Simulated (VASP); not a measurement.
Set up this calculation in VASP 6.6.1, as the native input.

```yaml
Task: single point
Functional: PBE
Potentials_or_basis: VASP PAW PBE potentials, release 64 (Cu, Au)
Cutoff: 520 eV
k_mesh: 3 × 3 × 3
Occupations: gaussian, width 0.1 eV
Spin: no spin polarisation
Dipole_correction: no
Further_INCAR_settings: LREAL = Auto; ALGO = Fast; EDIFF = 1e-06; NBANDS = 102; ISYM = 0
```

The structure of CuAu lies in POSCAR:

```
CuAu
1.0
   -3.9793543164      3.7802246288     -4.0018964548
    3.9879147947      3.7888862588      4.0019976063
    3.9819746910     -3.7803257804     -4.0046179810
Cu Au
8 8
Direct
    0.4978469863      0.0054099406      0.5038181136
    0.2534848592      0.2452655738      0.4920245499
    0.9916273695      0.4961754116      0.4871634885
    0.4913163322      0.2420643028      0.2511314166
    0.7506948238      0.7470628181      0.4965458902
    1.0019865198      0.0053490715      1.0079858967
    0.5092783505      0.4961783964      1.0047967913
    0.2501127309      0.7594622180      0.0097685980
    0.2376045711      0.9925165632      0.7584132032
    1.0159026729      0.2638051372      0.7482558976
    0.7504539618      0.5025917615      0.7323625536
    0.4858328407      0.7334335972      0.7478886244
    0.7345119005      0.9926715826      0.2552539310
    0.2704932829      0.5025065571      0.2523977045
    1.0110671602      0.7649558396      0.2542851705
    0.7478395216      0.2524448589      0.0048578719
```

The input as run:

INCAR

```
PREC = Accurate
ENCUT = 520
EDIFF = 1E-6
ISMEAR = 0
SIGMA = 0.1
LREAL = Auto
LASPH = True
NELM = 80
ALGO = Fast
ISIF = 2
LWAVE = False
LCHARG = False
GGA = PE
ISYM = 0
NBANDS = 102
```

KPOINTS

```
Automatic mesh
0
Gamma
  3 3 3
```

Potentials or basis: VASP PAW PBE potentials, release 64 (Cu, Au).

The run is started by

```bash
$ cat potpaw_PBE.64/Cu/POTCAR potpaw_PBE.64/Au/POTCAR > POTCAR
$ mpirun -np 1 vasp_std > vasp.out
```

It gave:

| Item | Value |
| --- | --- |
| Pressure | 0.1 GPa |
| Largest force | 0.015 eV/Å |
| Band gap on the k mesh | zero (bands 88 and 89 overlap by 0.94 eV) |

Caveat: the k points lie up to 0.38 Å⁻¹ apart, too coarse for converged energies and pressures of a metal; spin-orbit coupling is left out, which moves the levels of the heavy elements.

Wall time 37 min on 1 thread of Intel Xeon 8259CL, with other jobs on the host, peak memory 0.53 GiB.
